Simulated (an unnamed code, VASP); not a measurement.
# MnMo7S16: VASP beside the unnamed code

```
CELL_PARAMETERS angstrom
6.33800 0.00000 0.00000
-3.16900 5.48887 0.00000
0.00000 0.00000 12.32400
ATOMIC_POSITIONS crystal
Mn 0.16667 0.33333 0.25000
Mo 0.16975 0.83487 0.25000
Mo 0.66513 0.33025 0.25000
Mo 0.66513 0.83487 0.25000
Mo 0.33339 0.16661 0.75000
Mo 0.33339 0.66677 0.75000
Mo 0.83323 0.16661 0.75000
Mo 0.83333 0.66667 0.75000
S 0.16667 0.33333 0.62440
S 0.16666 0.83333 0.62432
S 0.66667 0.33334 0.62432
S 0.66667 0.83333 0.62432
S 0.33535 0.16465 0.12386
S 0.33535 0.67070 0.12386
S 0.82930 0.16465 0.12386
S 0.83333 0.66667 0.12533
S 0.16667 0.33333 0.87560
S 0.16666 0.83333 0.87568
S 0.66667 0.33334 0.87568
S 0.66667 0.83333 0.87568
S 0.33535 0.16465 0.37614
S 0.33535 0.67070 0.37614
S 0.82930 0.16465 0.37614
S 0.83333 0.66667 0.37467
```

Alike in both runs: task single point; functional PBEsol; k mesh 3 × 3 × 2; occupations gaussian, width 0.05 eV; collinear spin; Hubbard terms Mn d U = 3.5 eV.

```csv
,VASP,unnamed code
version,VASP 6.6.1,unnamed code
potentials or method,"VASP PAW PBE potentials, release 64 (Mn_pv, Mo_sv, S)","scalar-relativistic, plane waves, PAW"
plane-wave cutoff (eV),520,420
valence electrons in the cell,207,209
```

|  | VASP | unnamed code | unnamed code less VASP |
| --- | --- | --- | --- |
| pressure (GPa) | -0.8 | -0.8 | +0.08 |
| traceless stress, the component that is largest in VASP (GPa) | 1.13 | 1.13 | -0.008 |
| rms of the force components (eV/Å) | 0.009 | 0.007 | -0.0021 |
| net moment per atom (μB) | 0.05 | 0.05 | 0.000 |
| size of the moment on the site where the two differ most (μB) | 3.52 | 3.42 | -0.101 |

VASP's potentials were made for PBE, not for PBEsol. Site moments also hang on the region over which each program counts them. The programs project onto different local orbitals, so the same U acts differently, and such runs can settle in different states. Atom by atom the forces differ by 0.009 eV/Å (rms over components). VASP's potentials hold 207 valence electrons a cell and the unnamed code's 209, so a difference there can come from the potentials and not from the codes. The unnamed code's warnings: filled band counts differ across k points, specified occupation not kept, symmetry narrowed by occupation matrices.

How long it took:

- unnamed code: 32 s of wall time on 8 threads of an Intel Xeon 6975P-C (Granite Rapids), started by `dft run input.yaml --threads 8 --pin off --max-ram 16384MiB --backend cpu --events-out ev --progress --plain --runs-dir out`.

Each run was timed once on a host shared with other jobs, which can slow it. A run may also have computed things that aren't shown. The unnamed code was a development build. These times show the scale of the cost.
